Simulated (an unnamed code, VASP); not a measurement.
TaO3 in VASP and in the unnamed code

```
Ta O
1.0
     3.02835    0.00000    0.00000
    -1.51418    2.62263    0.00000
     0.00000    0.00000   19.25258
Ta O
1 3
Direct
  0.00000 0.00000 0.26627
  0.33333 0.66667 0.32477
  0.66667 0.33333 0.20776
  0.11111 0.88889 0.48422
```

Alike in both runs: task single point; functional PBE; dispersion D3(BJ); k mesh 9 × 9 × 1; occupations gaussian, width 0.1 eV; collinear spin.

|  | VASP | unnamed code |
| --- | --- | --- |
| version | VASP 6.6.1 | unnamed code |
| potentials or method | VASP PAW PBE potentials, release 64 (Ta_pv, O), cutoff 520 eV | scalar-relativistic, plane waves, PAW |
| valence electrons in the cell | 29 | 31 |

The unnamed code gave:

| Property | Result |
| --- | --- |
| gap on the k mesh at the Fermi level (eV) | none |
| rms of the force components (eV/Å) | 0.151 |
| net moment per atom (μB) | 0.48 |
| size of the moment on the site where the two differ most (μB) | 1.92 |
| work function, face that differs most (eV) | 7.46 |

Task: Which values does VASP return?

Result: gap on the k mesh at the Fermi level (eV): none; rms of the force components (eV/Å): 0.119; net moment per atom (μB): 0.48; size of the moment on the site where the two differ most (μB): 1.57; work function, face that differs most (eV): 7.25.

Site moments also hang on the region over which each program counts them. Atom by atom the forces differ by 0.046 eV/Å (rms over components). A gap of «none» marks a metal or a gap that the smearing closes. VASP's potentials hold 29 valence electrons a cell and the unnamed code's 31, so a difference there can come from the potentials and not from the codes.

Neither program's run includes spin-orbit coupling.

Run times:

- unnamed code: 38 s of wall time on 1 thread of an Arm Neoverse V1, started by `dft run input.yaml --threads 1 --pin off --max-ram 3072MiB --backend cpu --events-out ev --progress --plain --runs-dir out`.

Each time is that of a single run on a host shared with other jobs, which can slow it. A run may also have computed things that aren't shown. The unnamed code was a development build. These times show the scale of the cost.
